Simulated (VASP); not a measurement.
A run of VASP 6.6.1:

The input INCAR:

```
PREC = Accurate
ENCUT = 520
EDIFF = 1E-7
ISMEAR = -1
SIGMA = 0.05
LREAL = F
LASPH = T
NELM = 60
ALGO = Normal
ISIF = 2
LWAVE = F
LCHARG = F
GGA = PS
NBANDS = 46
```

KPOINTS

```
regular mesh
0
Gamma
  4 3 1
```

POSCAR

```
ZnSi4S
1.0
    2.7163950000     -2.7163950000      0.0000000000
    0.0000000000      0.0000000000      5.4327900000
   -8.0822280000     -8.0822280000      0.0000000000
Zn Si S
2 8 2
Direct
    0.0080510000      0.9892930000      0.6807100000
    0.4960740000      0.4905660000      0.8396860000
    0.9966990000      0.9983520000      0.0008210000
    0.0098740000      0.2553150000      0.5080750000
    0.0014510000      0.0050560000      0.3414750000
    0.9978580000      0.2518920000      0.1705790000
    0.5135690000      0.4829790000      0.5026490000
    0.4886610000      0.7515050000      0.3302690000
    0.5089750000      0.4858920000      0.1669710000
    0.4981970000      0.7394050000      0.9924530000
    0.9808320000      0.2382470000      0.8426540000
    0.4698700000      0.7561410000      0.6731650000
```

Potentials or basis: VASP PAW PBE potentials, release 64 (Zn, Si, S).

Launch:

```console
$ cat potpaw_PBE.64/Zn/POTCAR potpaw_PBE.64/Si/POTCAR potpaw_PBE.64/S/POTCAR > POTCAR
$ mpirun -np 1 vasp_std > vasp.out
```

Hardware: 1 thread of Intel(R) Xeon(R) 6975P-C (Granite Rapids), with other jobs on the host.

Q: Estimate the wall time of this run.

A: Run time: 66 s on 1 thread of Intel(R) Xeon(R) 6975P-C (Granite Rapids), with other jobs on the host, peak memory 0.34 GiB. Counts: scf iterations 18, k points 7.
